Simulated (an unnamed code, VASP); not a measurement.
**Ge: VASP beside the unnamed code**

```
CELL_PARAMETERS angstrom
1.39715 -2.60052 -0.04876
1.39715 2.60052 0.04876
0.00000 0.05059 2.69823
ATOMIC_POSITIONS crystal
Ge 0.50000 0.50000 0.00000
```

Change from the starting cell: strain +0.0375 x Voigt [0, 0, 0, 1, 0, 0], atoms carried along.

Alike in both runs: task single point; functional r2SCAN; k mesh 20 × 20 × 18; occupations gaussian, width 0.15 eV; no spin polarisation.

|  | VASP | unnamed code |
| --- | --- | --- |
| version | VASP 6.6.1 | unnamed code |
| potentials or method | VASP PAW PBE potentials, release 64 (Ge_d) | scalar-relativistic, plane waves, PAW |
| plane-wave cutoff (eV) | 550 | 500 |
| valence electrons in the cell | 14 | 14 |

|  | VASP | unnamed code | unnamed code less VASP |
| --- | --- | --- | --- |
| gap on the k mesh at the Fermi level (eV) | none | none | - |
| pressure (GPa) | -3.2 | -3.1 | +0.17 |
| traceless stress, the component that is largest in VASP (GPa) | -1.55 | -1.55 | -0.001 |

VASP's potentials were made for PBE, not for r2SCAN. A gap of «none» marks a metal or a gap that the smearing closes. The functional is the same, so the differences come from potentials, cutoffs and numerics.

Time and hardware:

|  | VASP | unnamed code |
| --- | --- | --- |
| wall time | not given | 52 s |
| run on | 1 core | 1 thread |
| processor | Intel Xeon Platinum 8488C (Sapphire Rapids) | Intel Xeon Platinum 8259CL (Skylake/Cascade Lake) |
| launch command | `mpirun -np 1 vasp_std > vasp.out` | `dft run input.yaml --threads 1 --pin off --max-ram 2560MiB --backend cpu --events-out ev --progress --plain --runs-dir out` |

Each run was timed once on a host shared with other jobs, which can slow it. A run may also have computed things that aren't shown. The unnamed code was a development build.
